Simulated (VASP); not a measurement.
# Te2Mo in VASP: single point with PBEsol

Aim: the single point of Te2Mo with PBEsol.

Program: VASP 6.6.1. These are calculated values, not measurements. Logs are shortened: lines on timing, memory, paths and dates and some standing lists are left out, and cuts for length are marked.

### Step 1. The cell of the first run

The typed cell holds 12 atoms: a = 6.321 Å, b = 3.450 Å, c = 13.676 Å, α = 90.00°, β = 93.49°, γ = 90.00°.

### Step 2. Single point, PBEsol

File INCAR:

```
ALGO = Fast
EDIFF = 1E-6
ENCUT = 520
GGA = PS
ISIF = 2
ISMEAR = 0
KPAR = 4
LASPH = T
LCHARG = F
LREAL = F
LWAVE = F
NBANDS = 64
NELM = 60
PREC = Accurate
SIGMA = 0.1
```

File KPOINTS:

```
k-points
0
Gamma
  6 10 4
```

File POSCAR:

```
Te2Mo
1.0
    6.3208636238      0.0000000000     -0.0635406044
    0.0000000000      3.4504870193      0.0000000000
   -0.6955517395      0.0000000000     13.6580214083
Te Mo
8 4
Direct
    0.4145455766      0.0000000000      0.8963648988
    0.5855293854      0.5000000000      0.1036329682
    0.9062521054      0.5000000000      0.8494218058
    0.0938165586      0.0000000000      0.1505707325
    0.4414668520      0.5000000000      0.6501242412
    0.5584648485      0.0000000000      0.3498834502
    0.9434278993      0.0000000000      0.6039212416
    0.0564974516      0.5000000000      0.3960797191
    0.8186483981      0.0000000000      0.9923367441
    0.1814246024      0.5000000000      0.0076561852
    0.6798491135      0.5000000000      0.4933539863
    0.3200761984      0.0000000000      0.5066530170
```

Potentials or basis: VASP PAW PBE potentials, release 64 (Te, Mo_sv).

Launch:

```bash
$ cat potpaw_PBE.64/Te/POTCAR potpaw_PBE.64/Mo_sv/POTCAR > POTCAR
$ mpirun -np 4 vasp_std > vasp.out
```

OUTCAR:

```text
EDIFF = 1E-6
   ENCUT = 520
   GGA = PS
   ISIF = 2
   ISMEAR = 0
   LASPH = T
   LREAL = F
   NELM = 60
   PREC = Accurate

 ion  position               nearest neighbor table
   1  0.415  0.000  0.896-  10 2.78  10 2.78   9 2.80   2 3.44   2 3.44   3 3.65   3 3.65   3 3.67
                             3 3.67
   2  0.586  0.500  0.104-   9 2.78   9 2.78  10 2.80   1 3.44   1 3.44   4 3.65   4 3.65   4 3.67
                             4 3.67
   3  0.906  0.500  0.849-   9 2.69   9 2.69  10 2.69   1 3.65   1 3.65   1 3.67   1 3.67
   4  0.094  0.000  0.151-  10 2.69  10 2.69   9 2.69   2 3.65   2 3.65   2 3.67   2 3.67
   5  0.441  0.500  0.650-  12 2.69  12 2.69  11 2.69   7 3.61   7 3.61
   6  0.558  0.000  0.350-  11 2.69  11 2.69  12 2.69   8 3.61   8 3.61
   7  0.943  0.000  0.604-  11 2.78  11 2.78  12 2.80   8 3.44   8 3.44   5 3.61   5 3.61
   8  0.056  0.500  0.396-  12 2.78  12 2.78  11 2.80   7 3.44   7 3.44   6 3.61   6 3.61
   9  0.819  0.000  0.992-   3 2.69   3 2.69   4 2.69   2 2.78   2 2.78   1 2.80  10 2.87  10 2.87

  10  0.181  0.500  0.008-   4 2.69   4 2.69   3 2.69   1 2.78   1 2.78   2 2.80   9 2.87   9 2.87

  11  0.680  0.500  0.493-   6 2.69   6 2.69   5 2.69   7 2.78   7 2.78   8 2.80  12 2.87  12 2.87

  12  0.320  0.000  0.507-   5 2.69   5 2.69   6 2.69   8 2.78   8 2.78   7 2.80  11 2.87  11 2.87

  LATTYP: Found a simple monoclinic cell.
 ALAT       =     6.3211829873
 B/A-ratio  =     0.5458609609
 C/A-ratio  =     2.1634749202
 COS(beta)  =    -0.0608967670

  Lattice vectors:

 A1 = (   6.3208636238,   0.0000000000,  -0.0635406044)
 A2 = (   0.0000000000,   3.4504870193,   0.0000000000)
 A3 = (  -0.6955517395,   0.0000000000,  13.6580214083)

Analysis of symmetry for initial positions (statically):
=====================================================================
 Subroutine PRICEL returns:
 Original cell was already a primitive cell.

 Routine SETGRP: Setting up the symmetry group for a
 simple monoclinic supercell.

 Subroutine GETGRP returns: Found  2 space group operations
 (whereof  2 operations were pure point group operations)
 out of a pool of  4 trial point group operations.

The static configuration has the point symmetry C_1h.

Analysis of symmetry for dynamics (positions and initial velocities):
=====================================================================
 Subroutine PRICEL returns:
 Original cell was already a primitive cell.

 Routine SETGRP: Setting up the symmetry group for a
 simple monoclinic supercell.

 Subroutine GETGRP returns: Found  2 space group operations
 (whereof  2 operations were pure point group operations)
 out of a pool of  4 trial point group operations.

The dynamic configuration has the point symmetry C_1h.

 Subroutine INISYM returns: Found  2 space group operations
 (whereof  2 operations are pure point group operations),
 and found     1 'primitive' translations

----------------------------------------------------------------------------------------

                                     Primitive cell

  volume of cell :     297.7297

  direct lattice vectors                    reciprocal lattice vectors
     6.320863624  0.000000000 -0.063540604     0.158287262  0.000000000  0.008060976
     0.000000000  3.450487019  0.000000000     0.000000000  0.289814161  0.000000000
    -0.695551740  0.000000000 13.658021408     0.000736393  0.000000000  0.073254549

  length of vectors
     6.321182987  3.450487019 13.675720859     0.158492387  0.289814161  0.073258250

  position of ions in fractional coordinates (direct lattice)
     0.414545577  0.000000000  0.896364899
     0.585529385  0.500000000  0.103632968
     0.906252105  0.500000000  0.849421806
     0.093816559  0.000000000  0.150570733
     0.441466852  0.500000000  0.650124241
     0.558464849  0.000000000  0.349883450
     0.943427899  0.000000000  0.603921242
     0.056497452  0.500000000  0.396079719
     0.818648398  0.000000000  0.992336744
     0.181424602  0.500000000  0.007656185
     0.679849113  0.500000000  0.493353986
     0.320076198  0.000000000  0.506653017

  ion indices of the primitive-cell ions
   primitive index   ion index
                 1           1
                 2           2
                 3           3
                 4           4
                 5           5
                 6           6
                 7           7
                 8           8
                 9           9
                10          10
                11          11
                12          12

----------------------------------------------------------------------------------------

 KPOINTS: k-points

Automatic generation of k-mesh.
 Grid dimensions read from file:
 generate k-points for:    6   10    4

 Generating k-lattice:

  Cartesian coordinates                     Fractional coordinates (reciprocal lattice)
     0.026381210  0.000000000  0.001343496     0.166666667  0.000000000  0.000000000
     0.000000000  0.028981416  0.000000000     0.000000000  0.100000000  0.000000000
     0.000184098  0.000000000  0.018313637     0.000000000  0.000000000  0.250000000

  Length of vectors
     0.026415398  0.028981416  0.018314563

  Shift w.r.t. Gamma in fractional coordinates (k-lattice)
     0.000000000  0.000000000  0.000000000

 Subroutine IBZKPT returns following result:
 ===========================================

 Found     84 irreducible k-points:

 Following reciprocal coordinates:
            Coordinates               Weight
  0.000000  0.000000  0.000000      1.000000
  0.166667  0.000000 -0.000000      2.000000
  0.333333  0.000000 -0.000000      2.000000
  0.500000  0.000000 -0.000000      1.000000
  0.000000  0.100000  0.000000      2.000000
  0.166667  0.100000 -0.000000      4.000000
[... 16 lines left out ...]
  0.333333  0.500000 -0.000000      2.000000
  0.500000  0.500000 -0.000000      1.000000
 [... further k-points ...]
   k-points           NKPTS =     84   k-points in BZ     NKDIM =     84   number of bands    NBANDS=     64
   number of dos      NEDOS =    301   number of ions     NIONS =     12
   total plane-waves  NPLWV = 145152
   dimension x,y,z NGX =    48 NGY =   28 NGZ =  108
   dimension x,y,z NGXF=    96 NGYF=   56 NGZF=  216
   ions per type =               8   4
   NGX,Y,Z   is equivalent  to a cutoff of  12.62, 13.49, 13.13 a.u.
   NGXF,Y,Z  is equivalent  to a cutoff of  25.25, 26.98, 26.26 a.u.
 SYSTEM =  unknown system
   PREC   = accura    normal or accurate (medium, high low for compatibility)
   ISTART =      0    job   : 0-new  1-cont  2-samecut
   ICHARG =      2    charge: 1-file 2-atom 10-const
   ISPIN  =      1    spin polarized calculation?
   LNONCOLLINEAR =      F non collinear calculations
   LSORBIT =      F    spin-orbit coupling
   LASPH  =      T    aspherical Exc in radial PAW
   ENCUT  =  520.0 eV  38.22 Ry    6.18 a.u.  11.75  6.42 25.43*2*pi/ulx,y,z
   NELM   =     60;   NELMIN=  2; NELMDL= -5     # of ELM steps
   EDIFF  = 0.1E-05   stopping-criterion for ELM
   LREAL  =      F    real-space projection
   EDIFFG = 0.1E-04   stopping-criterion for IOM
   NSW    =      0    number of steps for IOM
   IBRION =     -1    ionic relax: 0-MD 1-quasi-New 2-CG
   NFREE  =      0    steps in history (QN), initial steepest desc. (CG)
   ISIF   =      2    stress and relaxation
   ISYM   =      2    0-nonsym 1-usesym 2-fastsym
   POTIM  = 0.5000    time-step for ionic-motion
   TEBEG  =    0.0;   TEEND  =   0.0 temperature during run
   PSTRESS=    0.0 pullay stress
   NELECT =     104.0000    total number of electrons
   NUPDOWN=      -1.0000    fix difference up-down
   EMIN   =  10.00;   EMAX   =-10.00  energy-range for DOS
   EFERMI =   0.00;   METHOD = LEGACY
   ISMEAR =     0;   SIGMA  =   0.10  broadening in eV -4-tet -1-fermi 0-gaus
   EFERMI_NEDOS =   21; number of points for ismear=-14 and -15
   IALGO  =     68    algorithm
   IMIX   =      4    mixing-type and parameters
     AMIX     =   0.40;   BMIX     =  1.00
     AMIX_MAG =   1.60;   BMIX_MAG =  1.00
  volume/ion in A,a.u.               =      24.81       167.43
  Fermi-wavevector in a.u.,A,eV,Ry     =   1.152954  2.178767 18.086255  1.329302
  Thomas-Fermi vector in A             =   2.289601
   LORBIT       =      0    0 simple, 1 ext, 2 COOP (PROOUT), +10 PAW based schemes
   GGA     = PS    functional components
   LHFCALC =     F    Hartree Fock is set to
   AEXX    =    0.0000 exact exchange contribution
   IVDW    =     0    specifies the selected vdW correction
   LEPSILON=     F    determine dielectric tensor
   LRPA    =     F    only Hartree local field effects (RPA)
 non-spin polarized calculation
 RMM-DIIS sequential band-by-band and
 Gauss-broadening in eV      SIGMA  =   0.10
  energy-cutoff  :      520.00
  volume of cell :      297.73
 maximum number of plane-waves:      8075
   NGX = 23   NGY = 13   NGZ = 51

 number of electron     103.9999990 magnetization

 Free energy of the ion-electron system (eV)
  ---------------------------------------------------
  ext. energy  EPLUGINS =         0.00000000
  ---------------------------------------------------
  free energy    TOTEN  =       -78.57147588 eV

  energy without entropy =      -78.55067243  energy(sigma->0) =      -78.56107415

 E-fermi :   8.4168     XC(G=0): -10.6048

 val. band max:        8.4148750161   @ k =   0.1667   0.0000   0.5000
 cond. band min:       8.4171712098   @ k =   0.3333   0.0000  -0.0000
 fundamental gap:      0.0022961937
 Fermi energy:         8.4168019095

 k-point     1 :       0.0000    0.0000    0.0000
  band No.  band energies     occupation
      1     -52.6006      2.00000
      2     -52.5906      2.00000
      3     -52.5356      2.00000
      4     -52.5250      2.00000
      5     -26.9061      2.00000
      6     -26.8985      2.00000
[... 56 lines left out ...]
     63      11.3635      0.00000
     64      11.4182      0.00000

 k-point     2 :       0.1667    0.0000   -0.0000
  band No.  band energies     occupation
      1     -52.6006      2.00000
      2     -52.5905      2.00000
      3     -52.5356      2.00000
      4     -52.5251      2.00000
      5     -26.9038      2.00000
      6     -26.8963      2.00000
[... 56 lines left out ...]
     63      11.4125      0.00000
     64      11.6054      0.00000

 k-point     3 :       0.3333    0.0000   -0.0000
  band No.  band energies     occupation
      1     -52.6004      2.00000
      2     -52.5904      2.00000
      3     -52.5358      2.00000
      4     -52.5252      2.00000
      5     -26.8992      2.00000
      6     -26.8917      2.00000
[... 1396 lines left out ...]
     63      10.6645      0.00000
     64      10.6647      0.00000

 k-point    24 :       0.5000    0.5000   -0.0000
  band No.  band energies     occupation
      1     -52.5616      2.00000
      2     -52.5615      2.00000
      3     -52.5515      2.00000
      4     -52.5511      2.00000
      5     -26.9502      2.00000
      6     -26.9502      2.00000
[... 56 lines left out ...]
     63      10.6530      0.00000
     64      10.6533      0.00000

 [... further k-points ...]

------------------------ aborting loop because EDIFF is reached ----------------------------------------

  FORCE on cell =-STRESS in cart. coord.  units (eV):
  Direction    XX          YY          ZZ          XY          YZ          ZX
  --------------------------------------------------------------------------------------
  -------------------------------------------------------------------------------------
  Total        0.2135194      0.1423954      0.1709580      0.0000000      0.0000000      0.0018289
  in kB        1.1490151      0.7662743      0.9199788      0.0000000      0.0000000      0.0098417
  external PRESSURE =       0.9450894 kB  Pullay stress =       0.0000000 kB

 VOLUME and BASIS-vectors are now :
 -----------------------------------------------------------------------------
  energy-cutoff  :      520.00
  volume of cell :      297.73
      direct lattice vectors                 reciprocal lattice vectors
     6.320863624  0.000000000 -0.063540604     0.158287262  0.000000000  0.008060976
     0.000000000  3.450487019  0.000000000     0.000000000  0.289814161  0.000000000
    -0.695551740  0.000000000 13.658021408     0.000736393  0.000000000  0.073254549

 POSITION                                       TOTAL-FORCE (eV/Angst)
 -----------------------------------------------------------------------------------
      1.99682      0.00000     12.21623        -0.002152      0.000000     -0.018099
      3.62897      1.72524      1.37822         0.002142      0.000000      0.017868
      5.13748      1.72524     11.54384         0.002853      0.000000     -0.028831
      0.48827      0.00000      2.05054        -0.002785      0.000000      0.028892
      2.33826      1.72524      8.85136         0.002045      0.000000      0.028691
      3.28662      0.00000      4.74323        -0.002215      0.000000     -0.028827
      5.54322      0.00000      8.18842        -0.001169      0.000000      0.018068
      0.08162      1.72524      5.40608         0.001451      0.000000     -0.017753
      4.48434      0.00000     13.50134        -0.010279      0.000000      0.005833
      1.14143      1.72524      0.09304         0.010158      0.000000     -0.005666
      3.95408      1.72524      6.69504         0.010932      0.000000      0.008452
      1.67075      0.00000      6.89954        -0.010981      0.000000     -0.008630
 -----------------------------------------------------------------------------------
    total drift:                               -0.000116     -0.000000     -0.000037

  FREE ENERGIE OF THE ION-ELECTRON SYSTEM (eV)
  ---------------------------------------------------
  free  energy   TOTEN  =       -78.5714758756 eV

  energy  without entropy=      -78.5506724342  energy(sigma->0) =      -78.56107415
```

It took 8.7 min on 4 MPI ranks of Oxide Virtual Turin-like, shared host; peak memory 1.2 GiB.

What came out:

```
Free energy            : -78.5715 eV
Pressure               : 0.1 GPa
Largest force          : 0.029 eV/Å
Band gap on the k mesh : zero (bands 52 and 53 overlap by 0.28 eV)
```

Forces in eV/Å, atoms in the order of the input:
```
Te  -0.002  0.000 -0.018
Te   0.002  0.000  0.018
Te   0.003  0.000 -0.029
Te  -0.003  0.000  0.029
Te   0.002  0.000  0.029
Te  -0.002  0.000 -0.029
Te  -0.001  0.000  0.018
Te   0.001  0.000 -0.018
Mo  -0.010  0.000  0.006
Mo   0.010  0.000 -0.006
Mo   0.011  0.000  0.008
Mo  -0.011  0.000 -0.009
```

Levels at points of the mesh, in eV from the Fermi level:
```tsv
k point	band 48	band 49	band 50	band 51	band 52	band 53	band 54	band 55	band 56	band 57
(0.00, 0.00, 0.00)	-0.53	-0.50	-0.16	0.10	0.15	0.41	0.69	0.89	0.98	1.01
(0.50, 0.00, 0.00)	-0.94	-0.93	-0.93	-0.62	-0.54	-0.13	-0.09	0.89	0.90	1.42
(0.00, 0.50, 0.00)	-1.83	-1.66	-1.66	-1.49	-1.49	0.97	0.97	1.12	1.12	1.20
(0.50, 0.50, 0.00)	-1.92	-1.13	-1.13	-1.04	-1.04	0.96	0.96	1.04	1.04	1.73
(0.00, 0.00, 0.50)	-0.69	-0.06	-0.04	-0.03	0.02	0.43	0.53	0.91	0.96	1.45
(0.50, 0.00, 0.50)	-0.94	-0.93	-0.93	-0.64	-0.41	-0.07	-0.04	0.85	0.93	1.30
(0.00, 0.50, 0.50)	-1.81	-1.65	-1.65	-1.58	-1.58	0.95	0.95	1.12	1.12	1.23
(0.50, 0.50, 0.50)	-1.91	-1.12	-1.12	-1.04	-1.04	0.98	0.98	1.00	1.00	1.62
```

Caveat: the PAW data sets were made with another functional, which shifts forces and pressure a little; spin-orbit coupling is left out, which moves the levels of the heavy elements.
